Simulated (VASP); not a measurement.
# PtSe2 in VASP: further runs, part 2 of 2

VASP 6.6.1.

## Step 3: Single point, PBE+D3(BJ) (layers slid over each other)

INCAR reads:

```
PREC = Accurate ; ENCUT = 400
EDIFF = 1E-6 ; ISMEAR = 0
SIGMA = 0.05 ; LREAL = F
LASPH = T ; NELM = 120
ALGO = Normal ; ISIF = 2
LWAVE = F ; LCHARG = F
LDIPOL = T ; IDIPOL = 3
DIPOL = 0.5 0.5 0.387 ; GGA = PE
IVDW = 12 ; NBANDS = 31
GGA_COMPAT = F ; NELMDL = -8
```

KPOINTS reads:

```
Automatic mesh
0
Gamma
  9 9 1
```

POSCAR reads:

```
PtSe2
1.0
    3.7070357926      0.0000000000      0.0000000000
   -1.8535178963      3.2103871691      0.0000000000
    0.0000000000      0.0000000000     22.7981614598
Se Pt
4 2
Direct
    0.6666666667      0.3333333333      0.1973843377
    0.3333333333      0.6666666667      0.3135814589
    0.6666666667      0.3333333333      0.4596458687
    0.3333333333      0.6666666667      0.5758429899
    0.0000000000      0.0000000000      0.2554828983
    0.0000000000      0.0000000000      0.5177444293
```

Potentials or basis: VASP PAW PBE potentials, release 64 (Se, Pt).

Launch:

```
$ cat potpaw_PBE.64/Se/POTCAR potpaw_PBE.64/Pt/POTCAR > POTCAR
$ mpirun -np 1 vasp_std > vasp.out
```

OUTCAR:

```text
PREC = Accurate
   ENCUT = 400
   EDIFF = 1E-6
   ISMEAR = 0
   LREAL = F
   LASPH = T
   NELM = 120
   ISIF = 2
   GGA = PE
   IVDW = 12
   NELMDL = -8
 IVDW          = 12

 ion  position               nearest neighbor table
   1  0.667  0.333  0.197-   5 2.52   5 2.52   5 2.52
   2  0.333  0.667  0.314-   5 2.52   5 2.52   5 2.52
   3  0.667  0.333  0.460-   6 2.52   6 2.52   6 2.52
   4  0.333  0.667  0.576-   6 2.52   6 2.52   6 2.52
   5  0.000  0.000  0.255-   1 2.52   2 2.52   2 2.52   1 2.52   1 2.52   2 2.52
   6  0.000  0.000  0.518-   3 2.52   4 2.52   4 2.52   3 2.52   3 2.52   4 2.52

  LATTYP: Found a hexagonal cell.
 ALAT       =     3.7070357926
 C/A-ratio  =     6.1499706869

  Lattice vectors:

 A1 = (   3.7070357926,   0.0000000000,   0.0000000000)
 A2 = (  -1.8535178963,   3.2103871691,   0.0000000000)
 A3 = (   0.0000000000,   0.0000000000,  22.7981614598)

Analysis of symmetry for initial positions (statically):
=====================================================================
 Subroutine PRICEL returns:
 Original cell was already a primitive cell.

[... 179 lines left out ...]
      1     -14.7740      2.00000
      2     -14.7059      2.00000
      3     -13.0427      2.00000
      4     -12.9093      2.00000
      5      -6.0374      2.00000
      6      -5.7835      2.00000
[... 397 lines left out ...]
     30       7.1565      0.00000
     31       7.8532      0.00000

------------------------ aborting loop because EDIFF is reached ----------------------------------------

 vacuum level on the upper side and lower side of the slab       (xc-potential included)        -0.125        -0.125

 Edisp (eV)   -2.09767

 E8    (eV) :    -0.9301

  FORCE on cell =-STRESS in cart. coord.  units (eV):
  Direction    XX          YY          ZZ          XY          YZ          ZX
  --------------------------------------------------------------------------------------
  -------------------------------------------------------------------------------------
  Total      -0.11372    -0.11372    -0.84112     0.00000     0.00000     0.00000
  in kB      -0.67154    -0.67154    -4.96690     0.00000     0.00000     0.00000
  external pressure =       -2.10 kB  Pullay stress =        0.00 kB

 VOLUME and BASIS-vectors are now :
 -----------------------------------------------------------------------------
  energy-cutoff  :      400.00
  volume of cell :      271.32
      direct lattice vectors                 reciprocal lattice vectors
     3.707035793  0.000000000  0.000000000     0.269757309  0.155744455  0.000000000
    -1.853517896  3.210387169  0.000000000     0.000000000  0.311488910  0.000000000
     0.000000000  0.000000000 22.798161460     0.000000000  0.000000000  0.043863186

 POSITION                                       TOTAL-FORCE (eV/Angst)
 -----------------------------------------------------------------------------------
      1.85352      1.07013      4.50000         0.000000     -0.000000     -0.014698
     -0.00000      2.14026      7.14908        -0.000000      0.000000      0.066589
      1.85352      1.07013     10.47908         0.000000     -0.000000     -0.066589
     -0.00000      2.14026     13.12816        -0.000000      0.000000      0.014698
      0.00000      0.00000      5.82454        -0.000000      0.000000      0.112571
      0.00000      0.00000     11.80362         0.000000      0.000000     -0.112571
 -----------------------------------------------------------------------------------
    total drift:                                0.000000      0.000000      0.000009

  FREE ENERGIE OF THE ION-ELECTRON SYSTEM (eV)
  ---------------------------------------------------
  free  energy   TOTEN  =       -30.6687075836 eV

  energy  without entropy=      -30.6687075836  energy(sigma->0) =      -30.66870758

 vacuum level on the upper side and lower side of the slab         4.900         4.900
```

OSZICAR:

```text
N       E                     dE             d eps       ncg     rms          rms(c)
DAV:   1     0.271424469676E+03    0.27142E+03   -0.15109E+04   744   0.933E+02
DAV:   2    -0.573307896505E+01   -0.27716E+03   -0.26484E+03   989   0.199E+02
DAV:   3    -0.297196567035E+02   -0.23987E+02   -0.23459E+02   901   0.631E+01
[... 19 lines left out ...]
DAV:  23    -0.285710320712E+02   -0.44869E-05   -0.42545E-07   597   0.252E-03    0.124E-03
DAV:  24    -0.285710347413E+02   -0.26701E-05   -0.72361E-08   568   0.121E-03    0.341E-04
DAV:  25    -0.285710367016E+02   -0.19603E-05   -0.44389E-08   561   0.799E-04    0.577E-04
DAV:  26    -0.285710381079E+02   -0.14063E-05   -0.44126E-08   547   0.628E-04    0.117E-04
DAV:  27    -0.285710382438E+02   -0.13598E-06   -0.82180E-09   617   0.242E-04
   1 F= -.30668708E+02 E0= -.30668708E+02  d E =-.362054E-14
```

Wall time 99 s (1 thread of Intel Xeon 8481C, shared host); peak memory 0.3 GiB.

Results:

```yaml
Free_energy: -30.6687 eV
Largest_force: 0.113 eV/Å
Band_gap_on_the_k_mesh: 0.93 eV (least direct gap 1.17 eV)
Dispersion_energy_per_atom: -0.350 eV
```

Forces on the atoms (eV/Å):
```
Se   0.000  0.000 -0.015
Se   0.000  0.000  0.067
Se   0.000  0.000 -0.067
Se   0.000  0.000  0.015
Pt   0.000  0.000  0.113
Pt   0.000  0.000 -0.113
```

Caveat: the cell differs from its parent crystal (layers slid over each other); spin-orbit coupling is left out, which moves the levels of the heavy elements.

## Step 4: Single point, PBE+D3(BJ) (layers slid over each other)

INCAR reads:

```
  PREC = Accurate
  ENCUT = 400
  EDIFF = 1E-6
  ISMEAR = 0
  SIGMA = 0.05
  LREAL = F
  LASPH = T
  NELM = 120
  ALGO = Normal
  ISIF = 2
  LWAVE = F
  LCHARG = T
  LDIPOL = T
  IDIPOL = 3
  DIPOL = 0.5 0.5 0.375
  GGA = PE
  IVDW = 12
  LELF = T
  LVHAR = T
  LVACPOTAV = T
  NBANDS = 31
  GGA_COMPAT = F
  NELMDL = -8
```

KPOINTS reads:

```
regular mesh
0
Gamma
  9 9 1
```

POSCAR reads:

```
PtSe2
1.0
    3.7070357926      0.0000000000      0.0000000000
   -1.8535178963      3.2103871691      0.0000000000
    0.0000000000      0.0000000000     22.7981614598
Se Pt
4 2
Direct
    0.6666666667      0.3333333333      0.1973843377
    0.3333333333      0.6666666667      0.3135814589
    0.6666666667      0.3333333333      0.4368370119
    0.3333333333      0.6666666667      0.5530341331
    0.0000000000      0.0000000000      0.2554828983
    0.0000000000      0.0000000000      0.4949355725
```

Launch:

```
$ cat potpaw_PBE.64/Se/POTCAR potpaw_PBE.64/Pt/POTCAR > POTCAR
$ mpirun -np 1 vasp_std > vasp.out
```

It took 71 s on 1 thread of Intel Xeon 8481C, shared host; peak memory 0.3 GiB.

The run converged. Its results:

```
Free energy                : -30.7499 eV
Largest force              : 0.200 eV/Å
Band gap on the k mesh     : 0.60 eV (least direct gap 1.04 eV)
Dispersion energy per atom : -0.369 eV
```

Forces on the atoms (eV/Å):
```
Se   0.000  0.000 -0.048
Se   0.000  0.000 -0.018
Se   0.000  0.000  0.018
Se   0.000  0.000  0.048
Pt   0.000  0.000  0.200
Pt   0.000  0.000 -0.200
```

Levels at points of the mesh, in eV from the valence-band top:
| k point | band 19 | band 20 | band 21 | band 22 | band 23 | band 24 | band 25 | band 26 |
| --- | --- | --- | --- | --- | --- | --- | --- | --- |
| (0.00, 0.00, 0.00) | -0.72 | -0.58 | -0.58 | -0.35 | 2.19 | 2.19 | 2.44 | 2.44 |

Caveat: the cell differs from its parent crystal (layers slid over each other); spin-orbit coupling is left out, which moves the levels of the heavy elements.

## Step 5: Single point, PBE+D3(BJ)

INCAR reads:

```
ALGO = Normal
DIPOL = 0.5 0.5 0.393
EDIFF = 1E-6
ENCUT = 400
GGA = PE
GGA_COMPAT = F
IDIPOL = 3
ISIF = 2
ISMEAR = 0
IVDW = 12
LASPH = T
LCHARG = F
LDIPOL = T
LREAL = F
LWAVE = F
NBANDS = 31
NELM = 120
NELMDL = -8
PREC = Accurate
SIGMA = 0.05
```

KPOINTS reads:

```
k-points
0
Gamma
  9 9 1
```

POSCAR reads:

```
PtSe2
1.0
    3.7070357926      0.0000000000      0.0000000000
   -1.8535178963      3.2103871691      0.0000000000
    0.0000000000      0.0000000000     22.7981614598
Se Pt
4 2
Direct
    0.6666666667      0.3333333333      0.1973843377
    0.3333333333      0.6666666667      0.3135814589
    0.3333333333      0.6666666667      0.4719275609
    0.0000000000      1.0000000000      0.5881246820
    0.0000000000      0.0000000000      0.2554828983
   -0.3333333333      0.3333333333      0.5300261215
```

Launch:

```
$ cat potpaw_PBE.64/Se/POTCAR potpaw_PBE.64/Pt/POTCAR > POTCAR
$ mpirun -np 1 vasp_std > vasp.out
```

It took 1.8 min on 1 thread of Intel Xeon 8481C, shared host; peak memory 0.3 GiB.

It converged, with:

* Free energy: -30.5845 eV
* Largest force: 0.030 eV/Å
* Band gap on the k mesh: 0.90 eV (least direct gap 1.08 eV)
* Dispersion energy per atom: -0.340 eV

Forces in eV/Å, atoms in the order of the input:
```
Se   0.000  0.000 -0.001
Se   0.000  0.000  0.002
Se   0.000  0.000 -0.002
Se   0.000  0.000  0.001
Pt   0.000  0.000  0.030
Pt   0.000  0.000 -0.030
```

Levels at points of the mesh, in eV from the valence-band top:
| k point | band 18 | band 19 | band 20 | band 21 | band 22 | band 23 | band 24 | band 25 | band 26 | band 27 |
| --- | --- | --- | --- | --- | --- | --- | --- | --- | --- | --- |
| (0.00, 0.00, 0.00) | -0.45 | -0.35 | -0.35 | -0.28 | -0.28 | 2.60 | 2.60 | 2.70 | 2.70 | 4.22 |

Caveat: spin-orbit coupling is left out, which moves the levels of the heavy elements.

## Step 6: The runs side by side

| cell | smearing | gap on the mesh (eV) | largest force (eV/Å) |
| --- | --- | --- | --- |
| as given, atomic positions A | tetrahedron | 1.29 | 0.06 |
| as given, atomic positions B | gaussian 0.05 eV | 0.93 | 0.11 |
| as given, atomic positions C | gaussian 0.05 eV | 0.60 | 0.20 |
| as given, atomic positions D | gaussian 0.05 eV | 0.90 | 0.03 |

Alike in all rows: task single point; level PBE+D3(BJ); potentials or basis VASP PAW PBE potentials, release 64 (Se, Pt); no spin polarisation; k mesh 9 × 9 × 1; cutoff (eV) 400.

Caveats: spin-orbit coupling is left out, which moves the levels of the heavy elements.

Absolute energies hang on the potentials; compare differences alone.
